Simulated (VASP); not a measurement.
# BN (P6_3/mmc) in VASP: notebook, part 2 of 2

VASP 6.6.1. Earlier steps stand in the parts before.

## 3. Relaxation of cell and atoms, PBE

This run uses another cell than the first one, of 11.58 Å³/atom.

Contents of INCAR:

```
SYSTEM = BN
PREC = Accurate
ENCUT = 600
EDIFF = 1E-7
ISMEAR = 0
SIGMA = 0.02
LREAL = .False.
LASPH = .True.
NELM = 120
ALGO = Normal
ISIF = 3
LWAVE = .False.
LCHARG = .False.
GGA = PE
IBRION = 2
NSW = 100
EDIFFG = -0.002
GGA_COMPAT = .False.
NELMIN = 4
```

Contents of KPOINTS:

```
regular mesh
0
Gamma
  12 12 4
  0 0 0
```

Contents of POSCAR:

```
BN
1.0
    2.5121619850      0.0000000000      0.0000000000
   -1.2560809925      2.1755960975      0.0000000000
    0.0000000000      0.0000000000      8.4751759380
B N
2 2
Direct
    0.3333333333      0.6666666667      0.2500000000
    0.6666666667      0.3333333333      0.7500000000
    0.3333333333      0.6666666667      0.7500000000
    0.6666666667      0.3333333333      0.2500000000
```

Potentials or basis: VASP PAW PBE potentials, release 64 (B, N).

Run with:

```console
> cat potpaw_PBE.64/B/POTCAR potpaw_PBE.64/N/POTCAR > POTCAR
> mpirun -np 1 vasp_std > vasp.out
```

OUTCAR:

```text
SYSTEM = BN
   PREC = Accurate
   ENCUT = 600
   EDIFF = 1E-7
   ISMEAR = 0
   LREAL = .False.
   LASPH = .True.
   NELM = 120
   ISIF = 3
   GGA = PE
   IBRION = 2
   NSW = 100
   EDIFFG = -0.002
   NELMIN = 4

 ion  position               nearest neighbor table
   1  0.333  0.667  0.250-   4 1.45   4 1.45   4 1.45
   2  0.667  0.333  0.750-   3 1.45   3 1.45   3 1.45
   3  0.333  0.667  0.750-   2 1.45   2 1.45   2 1.45
   4  0.667  0.333  0.250-   1 1.45   1 1.45   1 1.45

  LATTYP: Found a hexagonal cell.
 ALAT       =     2.5121619850
 C/A-ratio  =     3.3736582229

  Lattice vectors:

 A1 = (   2.5121619850,   0.0000000000,   0.0000000000)
 A2 = (  -1.2560809925,   2.1755960975,   0.0000000000)
 A3 = (   0.0000000000,   0.0000000000,   8.4751759380)

Analysis of symmetry for initial positions (statically):
=====================================================================
 Subroutine PRICEL returns:
 Original cell was already a primitive cell.

 Routine SETGRP: Setting up the symmetry group for a
 hexagonal supercell.

 Subroutine GETGRP returns: Found 24 space group operations
 (whereof 12 operations were pure point group operations)
 out of a pool of 24 trial point group operations.

The static configuration has the point symmetry D_3d.
 The point group associated with its full space group is D_6h.

Analysis of symmetry for dynamics (positions and initial velocities):
=====================================================================
 Subroutine PRICEL returns:
 Original cell was already a primitive cell.

 Routine SETGRP: Setting up the symmetry group for a
 hexagonal supercell.

 Subroutine GETGRP returns: Found 24 space group operations
 (whereof 12 operations were pure point group operations)
 out of a pool of 24 trial point group operations.

The dynamic configuration has the point symmetry D_3d.
 The point group associated with its full space group is D_6h.
[... 156 lines left out ...]

  FORCE on cell =-STRESS in cart. coord.  units (eV):
  Direction    XX          YY          ZZ          XY          YZ          ZX
  --------------------------------------------------------------------------------------
  -------------------------------------------------------------------------------------
  Total       -0.0092757     -0.0092757     -0.0575559      0.0000000     -0.0000000      0.0000000
  in kB       -0.3208342     -0.3208342     -1.9907931      0.0000000     -0.0000000      0.0000000
  external PRESSURE =      -0.8774872 kB  Pullay stress =       0.0000000 kB
[... 95 lines left out ...]
  FREE ENERGIE OF THE ION-ELECTRON SYSTEM (eV)
  ---------------------------------------------------
  free  energy   TOTEN  =       -35.2140499893 eV

  energy  without entropy=      -35.2140499893  energy(sigma->0) =      -35.21404999

[... ionic steps 4 to 14 ...]

--------------------------------------- Ionic step       15  -------------------------------------------

 number of electron      15.9999998 magnetization

------------------------ aborting loop because EDIFF is reached ----------------------------------------
[... 71 lines left out ...]
--------------------------------------- Ionic step       17  -------------------------------------------

 number of electron      15.9999998 magnetization

 Free energy of the ion-electron system (eV)
  ---------------------------------------------------
  ext. energy  EPLUGINS =         0.00000000
  ---------------------------------------------------
  free energy    TOTEN  =       -35.21664716 eV

  energy without entropy =      -35.21664716  energy(sigma->0) =      -35.21664716

 E-fermi :   1.1089     XC(G=0):  -8.9650

 val. band max:        1.0088030871   @ k =   0.3333   0.3333   0.5000
 cond. band min:       5.5125637746   @ k =   0.5000   0.0000   0.0000
 fundamental gap:      4.5037606875
 Fermi energy:         1.1088978642

 k-point     1 :       0.0000    0.0000    0.0000
  band No.  band energies     occupation
      1     -16.6363      2.00000
      2     -16.5632      2.00000
      3      -4.6087      2.00000
      4      -3.7319      2.00000
      5      -0.3385      2.00000
      6      -0.3385      2.00000
      7      -0.3326      2.00000
      8      -0.3326      2.00000
      9       5.5560      0.00000
     10       9.4001      0.00000
     11      11.7703      0.00000
     12      12.5118      0.00000
[... 331 lines left out ...]
 k-point    24 :       0.3333    0.0000    0.2500
  band No.  band energies     occupation
      1     -14.6899      2.00000
      2     -14.6546      2.00000
      3      -5.8470      2.00000
      4      -5.8376      2.00000
      5      -2.5622      2.00000
      6      -2.5545      2.00000
      7      -1.7967      2.00000
      8      -1.3151      2.00000
      9       7.9078      0.00000
     10       8.1187      0.00000
     11       9.3184      0.00000
     12      10.9816      0.00000

 [... further k-points ...]

------------------------ aborting loop because EDIFF is reached ----------------------------------------

  FORCE on cell =-STRESS in cart. coord.  units (eV):
  Direction    XX          YY          ZZ          XY          YZ          ZX
  --------------------------------------------------------------------------------------
  -------------------------------------------------------------------------------------
  Total        0.0005091      0.0005091      0.0026245      0.0000000      0.0000000      0.0000000
  in kB        0.0190302      0.0190302      0.0980974      0.0000000      0.0000000      0.0000000
  external PRESSURE =       0.0453859 kB  Pullay stress =       0.0000000 kB
[... 19 lines left out ...]
  FREE ENERGIE OF THE ION-ELECTRON SYSTEM (eV)
  ---------------------------------------------------
  free  energy   TOTEN  =       -35.2166471556 eV

  energy  without entropy=      -35.2166471556  energy(sigma->0) =      -35.21664716

 reached required accuracy - stopping structural energy minimisation
```

OSZICAR:

```text
N       E                     dE             d eps       ncg     rms          rms(c)
DAV:   1     0.810920545526E+02    0.81092E+02   -0.85922E+03  1376   0.133E+03
[... 153 lines left out ...]
DAV:   1    -0.352171828897E+02   -0.89888E-03   -0.12767E-02  1544   0.118E+00    0.157E-01
DAV:   2    -0.352166713253E+02    0.51156E-03   -0.12426E-03  1584   0.329E-01    0.449E-02
DAV:   3    -0.352166518178E+02    0.19507E-04   -0.14440E-04  1592   0.108E-01    0.155E-02
DAV:   4    -0.352166475740E+02    0.42439E-05   -0.94288E-06  1684   0.300E-02    0.812E-03
DAV:   5    -0.352166469826E+02    0.59143E-06   -0.29545E-06  1696   0.135E-02    0.351E-03
DAV:   6    -0.352166471586E+02   -0.17602E-06   -0.38079E-07  1568   0.690E-03    0.476E-04
DAV:   7    -0.352166471556E+02    0.29627E-08   -0.11417E-08   828   0.126E-03
  17 F= -.35216647E+02 E0= -.35216647E+02  d E =-.917262E-04
```

Wall time 5.5 min (1 thread of Intel Xeon 8481C, shared host); peak memory 0.19 GiB.

What came out:

| Item | Value |
| --- | --- |
| Free energy | -35.2166 eV |
| Relaxed volume | 10.72 Å³/atom |
| Relaxed cell | a = 2.512 Å, b = 2.512 Å, c = 7.844 Å, α = 90.00°, β = 90.00°, γ = 120.00° |
| Space group after relaxing (to 0.1 Å) | P6_3/mmc (No. 194) |
| Energy gained by relaxing | 0.7 meV/atom |
| Ionic steps | 17 |
| Pressure after relaxing | 0.0 GPa |
| Band gap on the k mesh | 4.50 eV (least direct gap 4.65 eV) |

The path:
```tsv
step	energy change (eV)	largest force (eV/Å)	pressure (GPa)	volume (Å³)
1	0.0000	0.0000	-0.09	46.32
2	0.0000	0.0000	-0.02	46.28
3	-0.0001	0.0000	0.16	46.15
4	-0.0001	0.0000	0.54	45.90
5	-0.0001	0.0000	0.35	46.03
6	-0.0001	0.0000	0.34	46.02
7	-0.0002	0.0000	0.35	46.01
8	-0.0002	0.0000	0.35	45.99
9	-0.0002	0.0000	0.35	45.95
10	-0.0004	0.0000	0.34	45.86
11	-0.0006	0.0000	0.34	45.68
12	-0.0010	0.0000	0.34	45.33
13	-0.0017	0.0000	0.34	44.63
14	-0.0026	0.0000	0.36	43.21
15	-0.0026	0.0000	0.37	42.79
16	-0.0024	0.0000	-0.73	43.02
17	-0.0027	0.0000	0.00	42.86
```

Final structure:
```cif
data_structure
_symmetry_space_group_name_H-M 'P 1'
_symmetry_Int_Tables_number 1
_cell_length_a 2.5121
_cell_length_b 2.5121
_cell_length_c 7.8435
_cell_angle_alpha 90.000
_cell_angle_beta 90.000
_cell_angle_gamma 120.000
_cell_volume 42.86
loop_
_atom_site_label
_atom_site_type_symbol
_atom_site_fract_x
_atom_site_fract_y
_atom_site_fract_z
_atom_site_occupancy
B1 B 0.33333 0.66667 0.25000 1
B2 B 0.66667 0.33333 0.75000 1
N1 N 0.33333 0.66667 0.75000 1
N2 N 0.66667 0.33333 0.25000 1
```

Caveat: this functional lacks dispersion, which binds layers or chains, so the pressure and a relaxed spacing across them are unreliable. Expect the measured gap to be larger: semilocal functionals such as PBE lack the derivative discontinuity.

## 4. Single point, PBE

This run uses another cell than the first one, of 11.58 Å³/atom.

Contents of INCAR:

```
SYSTEM = BN
  PREC = Accurate
  ENCUT = 600
  EDIFF = 1E-6
  ISMEAR = 0
  SIGMA = 0.02
  LREAL = .FALSE.
  LASPH = .TRUE.
  NELM = 120
  ALGO = Normal
  ISIF = 2
  LWAVE = .FALSE.
  LCHARG = .TRUE.
  GGA = PE
  LELF = .TRUE.
  LVHAR = .TRUE.
  NBANDS = 16
  GGA_COMPAT = .FALSE.
```

Contents of KPOINTS:

```
regular mesh
0
G
  12 12 4
  0 0 0
```

POSCAR is that of step 3.

Run with:

```console
> cat potpaw_PBE.64/B/POTCAR potpaw_PBE.64/N/POTCAR > POTCAR
> mpirun -np 1 vasp_std > vasp.out
```

Wall time 28 s (1 thread of Intel Xeon (Emerald Rapids), shared host); peak memory 0.19 GiB.

Results (log left out):

| Item | Value |
| --- | --- |
| Free energy | -35.2139 eV |
| Pressure | -0.1 GPa |
| Band gap on the k mesh | 4.37 eV (least direct gap 4.66 eV) |

Stress tensor (GPa, compression positive):
```
-0.03  0.00  0.00
 0.00 -0.03  0.00
 0.00  0.00 -0.19
```

Levels at points of the mesh, in eV from the valence-band top:
```
           k point  band 4  band 5  band 6  band 7  band 8  band 9  band 10  band 11  band 12  band 13
(0.00, 0.00, 0.00)   -4.92   -1.35   -1.35   -1.35   -1.35    4.37     7.62     9.89    11.51    11.51
(0.50, 0.00, 0.00)   -8.85   -4.12   -4.12   -1.00   -0.79    4.59     4.99     9.43     9.86    12.07
(0.00, 0.00, 0.50)   -5.20   -1.35   -1.35   -1.35   -1.35    5.60     5.60    11.51    11.51    11.51
(0.50, 0.00, 0.50)   -8.85   -4.12   -4.12   -0.90   -0.90    4.77     4.77     9.69     9.69    12.63
```

Caveat: this functional lacks dispersion, which binds layers or chains, so the pressure and a relaxed spacing across them are unreliable.

## 5. Relaxation of shape and atoms at fixed volume, PBE (11.23 Å³/atom)

Contents of INCAR:

```
PREC = Accurate ; ENCUT = 600
EDIFF = 1E-7 ; ISMEAR = 0
SIGMA = 0.02 ; LREAL = F
LASPH = T ; NELM = 120
ALGO = Normal ; ISIF = 4
LWAVE = F ; LCHARG = F
GGA = PE ; IBRION = 2
NSW = 50 ; EDIFFG = -0.01
GGA_COMPAT = F ; NELMIN = 4
```

Contents of KPOINTS:

```
Automatic mesh
0
Gamma
  12 12 4
```

Contents of POSCAR:

```
BN
1.0
    2.4867848764      0.0000000000      0.0000000000
   -1.2433924382      2.1536188767      0.0000000000
    0.0000000000      0.0000000000      8.3895622469
B N
2 2
Direct
    0.3333333333      0.6666666667      0.2500000000
    0.6666666667      0.3333333333      0.7500000000
    0.3333333333      0.6666666667      0.7500000000
    0.6666666667      0.3333333333      0.2500000000
```

Run with:

```console
> cat potpaw_PBE.64/B/POTCAR potpaw_PBE.64/N/POTCAR > POTCAR
> mpirun -np 1 vasp_std > vasp.out
```

Run time: 82 s. Hardware: 1 thread of Intel Xeon (Emerald Rapids), shared host; peak memory 0.18 GiB.

Results (log left out):

| Item | Value |
| --- | --- |
| Free energy | -35.2131 eV |
| Energy gained by relaxing | 6.5 meV/atom |
| Ionic steps | 2 |
| Pressure after relaxing | -0.2 GPa |
| Band gap on the k mesh | 4.43 eV (least direct gap 4.65 eV) |

The path:
```tsv
step	energy change (eV)	largest force (eV/Å)	pressure (GPa)	volume (Å³)
1	0.0000	0.0000	5.89	44.93
2	-0.0261	0.0000	-0.17	44.93
```

Final structure:
```cif
data_structure
_symmetry_space_group_name_H-M 'P 1'
_symmetry_Int_Tables_number 1
_cell_length_a 2.5126
_cell_length_b 2.5126
_cell_length_c 8.2180
_cell_angle_alpha 90.000
_cell_angle_beta 90.000
_cell_angle_gamma 120.000
_cell_volume 44.93
loop_
_atom_site_label
_atom_site_type_symbol
_atom_site_fract_x
_atom_site_fract_y
_atom_site_fract_z
_atom_site_occupancy
B1 B 0.33333 0.66667 0.25000 1
B2 B 0.66667 0.33333 0.75000 1
N1 N 0.33333 0.66667 0.75000 1
N2 N 0.66667 0.33333 0.25000 1
```

Levels at points of the mesh, in eV from the valence-band top:
```tsv
k point	band 5	band 6	band 7	band 8	band 9	band 10	band 11	band 12
(0.00, 0.00, 0.00)	-1.35	-1.35	-1.35	-1.35	4.43	7.91	10.24	11.50
(0.50, 0.00, 0.00)	-4.12	-4.11	-1.03	-0.77	4.56	5.03	9.42	9.86
(0.00, 0.00, 0.50)	-1.35	-1.35	-1.35	-1.35	5.78	5.78	11.51	11.51
(0.50, 0.00, 0.50)	-4.12	-4.12	-0.90	-0.90	4.76	4.76	9.69	9.69
```

Caveat: this functional lacks dispersion, which binds layers or chains, so the pressure and a relaxed spacing across them are unreliable. A k mesh can miss the band edges.

## 6. Summary

| task | cell | gap on the mesh (eV) | pressure (GPa) | relaxed volume (Å³/atom) |
| --- | --- | --- | --- | --- |
| single point | a = 2.512, b = 2.512, c = 8.223 Å, angles 90.0, 90.0, 120.0°, 4 atoms | 4.43 | 0.0 | - |
| relaxation of cell and atoms | relaxed from a = 2.512, b = 2.512, c = 8.475 Å, angles 90.0, 90.0, 120.0°, 4 atoms | 4.50 | 0.0 | 10.72 |
| single point | a = 2.512, b = 2.512, c = 8.475 Å, angles 90.0, 90.0, 120.0°, 4 atoms | 4.37 | -0.1 | - |
| relaxation of shape and atoms at fixed volume | relaxed from a = 2.487, b = 2.487, c = 8.390 Å, angles 90.0, 90.0, 120.0°, 4 atoms | 4.43 | -0.2 | 11.23 |

Alike in all rows: level PBE; potentials or basis VASP PAW PBE potentials, release 64 (B, N); no spin polarisation; k mesh 12 × 12 × 4; cutoff (eV) 600; smearing gaussian 0.02 eV.

Caveats: this functional lacks dispersion, which binds layers or chains, so the pressure and a relaxed spacing across them are unreliable.

Absolute energies hang on the potentials; compare differences alone.
